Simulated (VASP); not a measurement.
A run of VASP 6.6.1:

Contents of INCAR:

```
SYSTEM = KSn4S8
ALGO = Normal
EDIFF = 1E-6
ENCUT = 520
GGA = PE
ISIF = 2
ISMEAR = -1
ISPIN = 2
IVDW = 12
LASPH = .True.
LCHARG = .False.
LORBIT = 11
LREAL = .False.
LWAVE = .False.
MAGMOM = 0 0 0 0 0 0 0 0 0 0 0 0 0
NBANDS = 72
NELM = 150
PREC = Accurate
SIGMA = 0.05
```

KPOINTS

```
k-points
0
Gamma
  2 2 1
  0 0 0
```

POSCAR

```
KSn4S8
1.0
    7.4000000000      0.0000000000      0.0000000000
   -3.7000000000      6.4085880000      0.0000000000
    0.0000000000      0.0000000000     15.9000000000
Sn S K
4 8 1
Direct
    0.0072827546     -0.0029223286      0.1530867925
    0.0092506033      0.5025720174      0.1550459748
    0.5097166251      0.0012316286      0.1501895597
    0.5114555624      0.5032340977      0.1567823270
    0.3436102916      0.1705267994      0.2482784906
    0.1828438310      0.3386076621      0.0642851572
    0.3484286388      0.6733929533      0.2504440881
    0.1772423803      0.8330847606      0.0604335220
    0.8422863901      0.1665700775      0.2485231447
    0.6736584265      0.3372752313      0.0622463522
    0.8383471500      0.6647042999      0.2509838365
    0.6712214885      0.8277800040      0.0611428931
    0.5286807290      1.0447914580      0.3869858491
```

Potentials or basis: VASP PAW PBE potentials, release 64 (Sn_d, S, K_sv).

The run is started by

```sh
$ cat potpaw_PBE.64/Sn_d/POTCAR potpaw_PBE.64/S/POTCAR potpaw_PBE.64/K_sv/POTCAR > POTCAR
$ mpirun -np 1 vasp_std > vasp.out
```

Hardware: 1 thread of Intel(R) Xeon(R) Platinum 8488C (Sapphire Rapids) (shared host).

Problem. Estimate the wall time of this run.

Solution. Run time: 21 min on 1 thread of Intel(R) Xeon(R) Platinum 8488C (Sapphire Rapids) (shared host), peak memory 1.2 GiB. Counts: scf iterations 26, k points 4.
